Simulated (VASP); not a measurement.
# CsSnI3 (Pm-3m) in VASP: further runs

The runs below take CsSnI3 through single point, with PBEsol.

Program: VASP 6.6.1. These are calculated values, not measurements. Logs are shortened: lines on timing, memory, paths and dates and some standing lists are left out, and cuts for length are marked.

## (1) The cell of the first run

It takes space group Pm-3m (No. 221, cubic). The conventional cell has a = 6.287 Å, b = 6.287 Å, c = 6.287 Å, α = 90.00°, β = 90.00°, γ = 90.00°. Within 5.8 Å of Cs (site symmetry m-3m) lie 12 I at 4.45 Å and 8 Sn at 5.45 Å. Sn (site symmetry m-3m) has 6 I at 3.14 Å within 4.1 Å. Within 4.1 Å of I (site symmetry 4/mmm) lie 2 Sn at 3.14 Å.

## (2) Single point, PBEsol

INCAR

```
PREC = Accurate
ENCUT = 500
EDIFF = 1E-6
ISMEAR = 0
SIGMA = 0.01
LREAL = False
LASPH = True
NELM = 120
ALGO = Normal
ISIF = 2
LWAVE = False
LCHARG = True
GGA = PS
LELF = True
LVHAR = True
NBANDS = 30
GGA_COMPAT = False
```

KPOINTS

```
regular mesh
0
Gamma
  3 3 3
```

POSCAR

```
CsSnI3
1.0
    6.2873633123      0.0000000000      0.0000000000
    0.0000000000      6.2873633123      0.0000000000
    0.0000000000      0.0000000000      6.2873633123
Cs Sn I
1 1 3
Direct
    0.0000000000      0.0000000000      0.0000000000
    0.5000000000      0.5000000000      0.5000000000
    0.0000000000      0.5000000000      0.5000000000
    0.5000000000      0.0000000000      0.5000000000
    0.5000000000      0.5000000000      0.0000000000
```

Potentials or basis: VASP PAW PBE potentials, release 64 (Cs_sv, Sn_d, I).

Command:

```sh
> cat potpaw_PBE.64/Cs_sv/POTCAR potpaw_PBE.64/Sn_d/POTCAR potpaw_PBE.64/I/POTCAR > POTCAR
> mpirun -np 1 vasp_std > vasp.out
```

OUTCAR:

```text
PREC = Accurate
   ENCUT = 500
   EDIFF = 1E-6
   ISMEAR = 0
   LREAL = False
   LASPH = True
   NELM = 120
   ISIF = 2
   GGA = PS

 ion  position               nearest neighbor table
   1  0.000  0.000  0.000-
   2  0.500  0.500  0.500-   3 3.14   4 3.14   5 3.14   5 3.14   4 3.14   3 3.14
   3  0.000  0.500  0.500-   2 3.14   2 3.14
   4  0.500  0.000  0.500-   2 3.14   2 3.14
   5  0.500  0.500  0.000-   2 3.14   2 3.14

  LATTYP: Found a simple cubic cell.
 ALAT       =     6.2873633123

  Lattice vectors:

 A1 = (   6.2873633123,   0.0000000000,   0.0000000000)
 A2 = (   0.0000000000,   6.2873633123,   0.0000000000)
 A3 = (   0.0000000000,   0.0000000000,   6.2873633123)

Analysis of symmetry for initial positions (statically):
=====================================================================
 Subroutine PRICEL returns:
 Original cell was already a primitive cell.

 Routine SETGRP: Setting up the symmetry group for a
 simple cubic supercell.

 Subroutine GETGRP returns: Found 48 space group operations
 (whereof 48 operations were pure point group operations)
 out of a pool of 48 trial point group operations.

The static configuration has the point symmetry O_h .

Analysis of symmetry for dynamics (positions and initial velocities):
=====================================================================
 Subroutine PRICEL returns:
 Original cell was already a primitive cell.

 Routine SETGRP: Setting up the symmetry group for a
 simple cubic supercell.

 Subroutine GETGRP returns: Found 48 space group operations
 (whereof 48 operations were pure point group operations)
 out of a pool of 48 trial point group operations.

The dynamic configuration has the point symmetry O_h .

 Subroutine INISYM returns: Found 48 space group operations
 (whereof 48 operations are pure point group operations),
 and found     1 'primitive' translations

----------------------------------------------------------------------------------------

                                     Primitive cell

  volume of cell :     248.5454

  direct lattice vectors                    reciprocal lattice vectors
     6.287363312  0.000000000  0.000000000     0.159049183  0.000000000  0.000000000
     0.000000000  6.287363312  0.000000000     0.000000000  0.159049183  0.000000000
[... 68 lines left out ...]
   ENCUT  =  500.0 eV  36.75 Ry    6.06 a.u.  11.46 11.46 11.46*2*pi/ulx,y,z
   NELM   =    120;   NELMIN=  2; NELMDL= -5     # of ELM steps
   EDIFF  = 0.1E-05   stopping-criterion for ELM
   LREAL  =      F    real-space projection
   EDIFFG = 0.1E-04   stopping-criterion for IOM
   NSW    =      0    number of steps for IOM
   IBRION =     -1    ionic relax: 0-MD 1-quasi-New 2-CG
   NFREE  =      0    steps in history (QN), initial steepest desc. (CG)
   ISIF   =      2    stress and relaxation
   ISYM   =      2    0-nonsym 1-usesym 2-fastsym
   POTIM  = 0.5000    time-step for ionic-motion
   TEBEG  =    0.0;   TEEND  =   0.0 temperature during run
   PSTRESS=    0.0 pullay stress
   NELECT =      44.0000    total number of electrons
   NUPDOWN=      -1.0000    fix difference up-down
   EMIN   =  10.00;   EMAX   =-10.00  energy-range for DOS
   EFERMI =   0.00;   METHOD = LEGACY
   ISMEAR =     0;   SIGMA  =   0.01  broadening in eV -4-tet -1-fermi 0-gaus
   EFERMI_NEDOS =   21; number of points for ismear=-14 and -15
   IALGO  =     38    algorithm
   IMIX   =      4    mixing-type and parameters
     AMIX     =   0.40;   BMIX     =  1.00
     AMIX_MAG =   1.60;   BMIX_MAG =  1.00
  volume/ion in A,a.u.               =      49.71       335.45
  Fermi-wavevector in a.u.,A,eV,Ry     =   0.919229  1.737091 11.496684  0.844982
  Thomas-Fermi vector in A             =   2.044400
   LORBIT       =      0    0 simple, 1 ext, 2 COOP (PROOUT), +10 PAW based schemes
   GGA     = PS    functional components
   LHFCALC =     F    Hartree Fock is set to
   AEXX    =    0.0000 exact exchange contribution
   IVDW    =     0    specifies the selected vdW correction
   LEPSILON=     F    determine dielectric tensor
   LRPA    =     F    only Hartree local field effects (RPA)
 non-spin polarized calculation
 Gauss-broadening in eV      SIGMA  =   0.01
  energy-cutoff  :      500.00
  volume of cell :      248.55
 maximum number of plane-waves:      6355
 NGX is ok and might be reduce to    48

 number of electron      43.9999982 magnetization

 Free energy of the ion-electron system (eV)
  ---------------------------------------------------
  ext. energy  EPLUGINS =         0.00000000
  ---------------------------------------------------
  free energy    TOTEN  =       -15.20253747 eV

  energy without entropy =      -15.20253747  energy(sigma->0) =      -15.20253747

 E-fermi :   0.9168     XC(G=0):  -7.5247

 val. band max:        0.8542220557   @ k =   0.3333   0.3333   0.3333
 cond. band min:       3.8932654499   @ k =   0.3333   0.3333   0.3333
 fundamental gap:      3.0390433941
 Fermi energy:         0.9167687779

 k-point     1 :       0.0000    0.0000    0.0000
  band No.  band energies     occupation
      1     -19.8207      2.00000
      2     -19.5084      2.00000
      3     -19.5084      2.00000
      4     -19.4910      2.00000
      5     -19.4910      2.00000
      6     -19.4910      2.00000
[... 121 lines left out ...]
     29       6.7799      0.00000
     30       7.5194      0.00000

------------------------ aborting loop because EDIFF is reached ----------------------------------------

  FORCE on cell =-STRESS in cart. coord.  units (eV):
  Direction    XX          YY          ZZ          XY          YZ          ZX
  --------------------------------------------------------------------------------------
  -------------------------------------------------------------------------------------
  Total       -2.2726111     -2.2726111     -2.2726111     -0.0000000      0.0000000      0.0000000
  in kB      -14.6497441    -14.6497441    -14.6497441     -0.0000000      0.0000000      0.0000000
  external PRESSURE =     -14.6497441 kB  Pullay stress =       0.0000000 kB

 VOLUME and BASIS-vectors are now :
 -----------------------------------------------------------------------------
  energy-cutoff  :      500.00
  volume of cell :      248.55
      direct lattice vectors                 reciprocal lattice vectors
     6.287363312  0.000000000  0.000000000     0.159049183  0.000000000  0.000000000
     0.000000000  6.287363312  0.000000000     0.000000000  0.159049183  0.000000000
     0.000000000  0.000000000  6.287363312     0.000000000  0.000000000  0.159049183

 POSITION                                       TOTAL-FORCE (eV/Angst)
 -----------------------------------------------------------------------------------
      0.00000      0.00000      0.00000         0.000000      0.000000      0.000000
      3.14368      3.14368      3.14368         0.000000      0.000000      0.000000
      0.00000      3.14368      3.14368         0.000000      0.000000      0.000000
      3.14368      0.00000      3.14368         0.000000      0.000000      0.000000
      3.14368      3.14368      0.00000         0.000000      0.000000      0.000000
 -----------------------------------------------------------------------------------
    total drift:                                0.000000     -0.000000     -0.000000

  FREE ENERGIE OF THE ION-ELECTRON SYSTEM (eV)
  ---------------------------------------------------
  free  energy   TOTEN  =       -15.2025374700 eV

  energy  without entropy=      -15.2025374700  energy(sigma->0) =      -15.20253747
```

Run time: 22 s. Hardware: 1 thread of Intel Xeon 8481C, shared host; peak memory 0.32 GiB.

Results:

- Free energy: -15.2025 eV
- Pressure: -1.5 GPa
- Band gap on the k mesh: 3.04 eV

Levels at points of the mesh, in eV from the valence-band top:
```tsv
k point	band 20	band 21	band 22	band 23	band 24	band 25
(0.00, 0.00, 0.00)	-0.52	-0.52	-0.52	3.69	4.73	4.73
```

Caveat: the PAW data sets were made with another functional, which shifts forces and pressure a little; spin-orbit coupling is left out, which moves the levels of the heavy elements; an odd mesh through Γ misses points on the zone boundary, where band edges can lie.

## (3) Single point, PBEsol

This run uses another cell than the first one, of 47.80 Å³/atom.

INCAR

```
SYSTEM = CsSnI3
  ALGO = Normal
  EDIFF = 1E-6
  ENCUT = 500
  GGA = PS
  GGA_COMPAT = .FALSE.
  ISIF = 2
  ISMEAR = 0
  LASPH = .TRUE.
  LCHARG = .FALSE.
  LREAL = .FALSE.
  LWAVE = .FALSE.
  NBANDS = 30
  NELM = 120
  PREC = Accurate
  SIGMA = 0.01
```

KPOINTS

```
k-points
0
G
  3 3 3
  0 0 0
```

POSCAR, as its differences from that of step 2:

```diff
@@ -2,5 +2,5 @@
 1.0
-    6.2873633123      0.0000000000      0.0000000000
-    0.0000000000      6.2873633123      0.0000000000
-    0.0000000000      0.0000000000      6.2873633123
+    6.2057000000      0.0000000000      0.0000000000
+    0.0000000000      6.2057000000      0.0000000000
+    0.0000000000      0.0000000000      6.2057000000
 Cs Sn I
```

Potentials or basis: VASP PAW PBE potentials, release 64 (Cs_sv, Sn_d, I).

Command:

```sh
> cat potpaw_PBE.64/Cs_sv/POTCAR potpaw_PBE.64/Sn_d/POTCAR potpaw_PBE.64/I/POTCAR > POTCAR
> mpirun -np 1 vasp_std > vasp.out
```

Wall time 39 s (1 thread of Intel Xeon 8481C, shared host); peak memory 0.32 GiB.

Results (log left out):

| Quantity | Value |
| --- | --- |
| Free energy | -15.2737 eV |
| Pressure | -0.9 GPa |
| Band gap on the k mesh | 3.07 eV |

Levels at points of the mesh, in eV from the valence-band top:
```
           k point  band 18  band 19  band 20  band 21  band 22  band 23  band 24  band 25  band 26  band 27
(0.00, 0.00, 0.00)    -0.78    -0.78    -0.62    -0.62    -0.62     3.63     4.59     4.59     4.93     4.93
```

Caveat: the PAW data sets were made with another functional, which shifts forces and pressure a little; spin-orbit coupling is left out, which moves the levels of the heavy elements; an odd mesh through Γ misses points on the zone boundary, where band edges can lie.

## (4) Single point, PBEsol

This run uses another cell than the first one, of 50.67 Å³/atom.

INCAR

```
SYSTEM = CsSnI3
PREC = Accurate
ENCUT = 500
EDIFF = 1E-6
ISMEAR = 0
SIGMA = 0.01
LREAL = .FALSE.
LASPH = .TRUE.
NELM = 120
ALGO = Normal
ISIF = 2
LWAVE = .FALSE.
LCHARG = .FALSE.
GGA = PS
NBANDS = 30
GGA_COMPAT = .FALSE.
```

KPOINTS

```
Automatic mesh
0
G
  3 3 3
  0 0 0
```

POSCAR, as its differences from that of step 3:

```diff
@@ -2,5 +2,5 @@
 1.0
-    6.2057000000      0.0000000000      0.0000000000
-    0.0000000000      6.2057000000      0.0000000000
-    0.0000000000      0.0000000000      6.2057000000
+    6.3274112921      0.0000000000      0.0000000000
+    0.0000000000      6.3274112921      0.0000000000
+    0.0000000000      0.0000000000      6.3274112921
 Cs Sn I
```

Command:

```sh
> cat potpaw_PBE.64/Cs_sv/POTCAR potpaw_PBE.64/Sn_d/POTCAR potpaw_PBE.64/I/POTCAR > POTCAR
> mpirun -np 1 vasp_std > vasp.out
```

Wall time 39 s (1 thread of Intel Xeon 8481C, shared host); peak memory 0.32 GiB.

It converged, with:

```yaml
Free_energy: -15.1565 eV
Pressure: -1.7 GPa
Band_gap_on_the_k_mesh: 3.02 eV
```

Levels at points of the mesh, in eV from the valence-band top:
```tsv
k point	band 20	band 21	band 22	band 23	band 24	band 25
(0.00, 0.00, 0.00)	-0.47	-0.47	-0.47	3.72	4.79	4.79
```

Caveat: the PAW data sets were made with another functional, which shifts forces and pressure a little; spin-orbit coupling is left out, which moves the levels of the heavy elements; an odd mesh through Γ misses points on the zone boundary, where band edges can lie.

## (5) Single point, PBEsol

This run uses another cell than the first one, of 45.89 Å³/atom.

INCAR

```
ALGO = Normal
EDIFF = 1E-6
ENCUT = 500
GGA = PS
GGA_COMPAT = False
ISIF = 2
ISMEAR = 0
LASPH = True
LCHARG = False
LREAL = False
LWAVE = False
NBANDS = 30
NELM = 120
PREC = Accurate
SIGMA = 0.01
```

KPOINTS

```
k-points
0
Gamma
  3 3 3
```

POSCAR, as its differences from that of step 4:

```diff
@@ -2,5 +2,5 @@
 1.0
-    6.3274112921      0.0000000000      0.0000000000
-    0.0000000000      6.3274112921      0.0000000000
-    0.0000000000      0.0000000000      6.3274112921
+    6.1218289079      0.0000000000      0.0000000000
+    0.0000000000      6.1218289079      0.0000000000
+    0.0000000000      0.0000000000      6.1218289079
 Cs Sn I
```

Command:

```sh
> cat potpaw_PBE.64/Cs_sv/POTCAR potpaw_PBE.64/Sn_d/POTCAR potpaw_PBE.64/I/POTCAR > POTCAR
> mpirun -np 1 vasp_std > vasp.out
```

Wall time 25 s (1 thread of Intel Xeon 8481C, shared host); peak memory 0.32 GiB.

It converged, with:

```
Free energy            : -15.3108 eV
Pressure               : -0.3 GPa
Band gap on the k mesh : 3.09 eV
```

Levels at points of the mesh, in eV from the valence-band top:
```tsv
k point	band 20	band 21	band 22	band 23	band 24	band 25
(0.00, 0.00, 0.00)	-0.73	-0.73	-0.73	3.56	4.45	4.45
```

Caveat: the PAW data sets were made with another functional, which shifts forces and pressure a little; spin-orbit coupling is left out, which moves the levels of the heavy elements; an odd mesh through Γ misses points on the zone boundary, where band edges can lie. As with any semilocal functional, this PBEsol gap is likely too small.

## (6) Single point, PBEsol

This run uses another cell than the first one, of 48.75 Å³/atom.

INCAR

```
SYSTEM = CsSnI3
  PREC = Accurate
  ENCUT = 500
  EDIFF = 1E-6
  ISMEAR = 0
  SIGMA = 0.01
  LREAL = .FALSE.
  LASPH = .TRUE.
  NELM = 120
  ALGO = Normal
  ISIF = 2
  LWAVE = .FALSE.
  LCHARG = .TRUE.
  GGA = PS
  LELF = .TRUE.
  LVHAR = .TRUE.
  NBANDS = 30
  GGA_COMPAT = .FALSE.
```

KPOINTS

```
regular mesh
0
G
  3 3 3
  0 0 0
```

POSCAR, as its differences from that of step 5:

```diff
@@ -2,5 +2,5 @@
 1.0
-    6.1218289079      0.0000000000      0.0000000000
-    0.0000000000      6.1218289079      0.0000000000
-    0.0000000000      0.0000000000      6.1218289079
+    6.2467985487      0.0000000000      0.0000000000
+    0.0000000000      6.2467985487      0.0000000000
+    0.0000000000      0.0000000000      6.2467985487
 Cs Sn I
```

Potentials or basis: VASP PAW PBE potentials, release 64 (Cs_sv, Sn_d, I).

Command:

```sh
> cat potpaw_PBE.64/Cs_sv/POTCAR potpaw_PBE.64/Sn_d/POTCAR potpaw_PBE.64/I/POTCAR > POTCAR
> mpirun -np 1 vasp_std > vasp.out
```

OUTCAR:

```text
SYSTEM = CsSnI3
   PREC = Accurate
   ENCUT = 500
   EDIFF = 1E-6
   ISMEAR = 0
   LREAL = .FALSE.
   LASPH = .TRUE.
   NELM = 120
   ISIF = 2
   GGA = PS

 ion  position               nearest neighbor table
   1  0.000  0.000  0.000-
   2  0.500  0.500  0.500-   3 3.12   4 3.12   5 3.12   5 3.12   4 3.12   3 3.12
   3  0.000  0.500  0.500-   2 3.12   2 3.12
   4  0.500  0.000  0.500-   2 3.12   2 3.12
   5  0.500  0.500  0.000-   2 3.12   2 3.12

  LATTYP: Found a simple cubic cell.
[... 311 lines left out ...]
  --------------------------------------------------------------------------------------
  -------------------------------------------------------------------------------------
  Total       -1.8430869     -1.8430869     -1.8430869      0.0000000      0.0000000     -0.0000000
  in kB      -12.1138973    -12.1138973    -12.1138973      0.0000000      0.0000000     -0.0000000
  external PRESSURE =     -12.1138973 kB  Pullay stress =       0.0000000 kB

 VOLUME and BASIS-vectors are now :
 -----------------------------------------------------------------------------
  energy-cutoff  :      500.00
  volume of cell :      243.77
      direct lattice vectors                 reciprocal lattice vectors
     6.246798549  0.000000000  0.000000000     0.160081999  0.000000000  0.000000000
     0.000000000  6.246798549  0.000000000     0.000000000  0.160081999  0.000000000
     0.000000000  0.000000000  6.246798549     0.000000000  0.000000000  0.160081999

 POSITION                                       TOTAL-FORCE (eV/Angst)
 -----------------------------------------------------------------------------------
      0.00000      0.00000      0.00000         0.000000      0.000000      0.000000
      3.12340      3.12340      3.12340         0.000000      0.000000      0.000000
      0.00000      3.12340      3.12340         0.000000      0.000000      0.000000
      3.12340      0.00000      3.12340         0.000000      0.000000      0.000000
      3.12340      3.12340      0.00000         0.000000      0.000000      0.000000
 -----------------------------------------------------------------------------------
    total drift:                                0.000000     -0.000000     -0.000000

  FREE ENERGIE OF THE ION-ELECTRON SYSTEM (eV)
  ---------------------------------------------------
  free  energy   TOTEN  =       -15.2419180886 eV

  energy  without entropy=      -15.2419180886  energy(sigma->0) =      -15.24191809
```

OSZICAR:

```text
N       E                     dE             d eps       ncg     rms          rms(c)
DAV:   1     0.327303032957E+03    0.32730E+03   -0.17616E+04   240   0.127E+03
DAV:   2     0.243735206690E+02   -0.30293E+03   -0.29119E+03   272   0.264E+02
DAV:   3    -0.140245661327E+02   -0.38398E+02   -0.38127E+02   286   0.107E+02
DAV:   4    -0.154274314766E+02   -0.14029E+01   -0.14008E+01   298   0.238E+01
DAV:   5    -0.154779458585E+02   -0.50514E-01   -0.50511E-01   364   0.424E+00    0.439E+00
DAV:   6    -0.152590631299E+02    0.21888E+00   -0.34785E-01   306   0.332E+00    0.282E+00
DAV:   7    -0.152403702225E+02    0.18693E-01   -0.23812E-01   302   0.209E+00    0.878E-01
DAV:   8    -0.152415259521E+02   -0.11557E-02   -0.36575E-02   276   0.122E+00    0.291E-01
DAV:   9    -0.152419270985E+02   -0.40115E-03   -0.44283E-03   284   0.485E-01    0.786E-02
DAV:  10    -0.152418599960E+02    0.67103E-04   -0.69636E-04   294   0.194E-01    0.326E-02
DAV:  11    -0.152419310661E+02   -0.71070E-04   -0.42841E-04   278   0.118E-01    0.487E-02
DAV:  12    -0.152419208556E+02    0.10210E-04   -0.39792E-05   294   0.321E-02    0.282E-02
DAV:  13    -0.152419192021E+02    0.16535E-05   -0.46127E-06   278   0.108E-02    0.110E-02
DAV:  14    -0.152419180103E+02    0.11918E-05   -0.32902E-06   262   0.135E-02    0.101E-03
DAV:  15    -0.152419180886E+02   -0.78305E-07   -0.45406E-07   150   0.308E-03
   1 F= -.15241918E+02 E0= -.15241918E+02  d E =-.111921E-11
```

Run time: 38 s. Hardware: 1 thread of Intel Xeon 8481C, shared host; peak memory 0.32 GiB.

Results:

```
Free energy            : -15.2419 eV
Pressure               : -1.2 GPa
Band gap on the k mesh : 3.05 eV
```

Levels at points of the mesh, in eV from the valence-band top:
| k point | band 19 | band 20 | band 21 | band 22 | band 23 | band 24 | band 25 | band 26 |
| --- | --- | --- | --- | --- | --- | --- | --- | --- |
| (0.00, 0.00, 0.00) | -0.72 | -0.57 | -0.57 | -0.57 | 3.66 | 4.66 | 4.66 | 5.00 |

Caveat: the PAW data sets were made with another functional, which shifts forces and pressure a little; spin-orbit coupling is left out, which moves the levels of the heavy elements; an odd mesh through Γ misses points on the zone boundary, where band edges can lie.

## (7) Summary

| cell | gap on the mesh (eV) | pressure (GPa) |
| --- | --- | --- |
| a = 6.287 Å, 5 atoms | 3.04 | -1.5 |
| a = 6.206 Å, 5 atoms | 3.07 | -0.9 |
| a = 6.327 Å, 5 atoms | 3.02 | -1.7 |
| a = 6.122 Å, 5 atoms | 3.09 | -0.3 |
| a = 6.247 Å, 5 atoms | 3.05 | -1.2 |

Alike in all rows: task single point; level PBEsol; potentials or basis VASP PAW PBE potentials, release 64 (Cs_sv, Sn_d, I); no spin polarisation; k mesh 3 × 3 × 3; cutoff (eV) 500; smearing gaussian 0.01 eV.

Caveats: the PAW data sets were made with another functional, which shifts forces and pressure a little; spin-orbit coupling is left out, which moves the levels of the heavy elements; an odd mesh through Γ misses points on the zone boundary, where band edges can lie.

Total energies depend on the potentials used, so only differences within one code and one set of settings carry meaning.
